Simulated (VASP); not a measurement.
Cr, 1 atom in the cell. The structure is cubic, space group Im-3m (No. 229). The conventional cell has a = 2.848 Å, b = 2.848 Å, c = 2.848 Å, α = 90.00°, β = 90.00°, γ = 90.00°. Within 3.3 Å of Cr (site symmetry m-3m) lie 14 Cr at 2.47 to 2.85 Å. 

- Program: VASP 6.6.1
- Task: single point
- Functional: PBE
- Potentials or basis: VASP PAW PBE potentials, release 64 (Cr_pv)
- Cutoff: 500 eV
- k mesh: 20 × 20 × 20
- Occupations: gaussian, width 0.1 eV
- Spin: no spin polarisation
- Dipole correction: no
- Further INCAR settings: ALGO = Normal; EDIFF = 1e-06; NBANDS = 12

Potentials or basis: VASP PAW PBE potentials, release 64 (Cr_pv).

Run with:

```sh
$ cat potpaw_PBE.64/Cr_pv/POTCAR > POTCAR
$ mpirun -np 1 vasp_std > vasp.out
```

Hardware: 1 thread of Intel(R) Xeon(R) Processor (Emerald Rapids), with other jobs on the host.

Task: Estimate the wall time of this run.

Result: Run time: 22 s on 1 thread of Intel(R) Xeon(R) Processor (Emerald Rapids) (shared host), peak memory 0.14 GiB. Counts: scf iterations 10, k points 256.
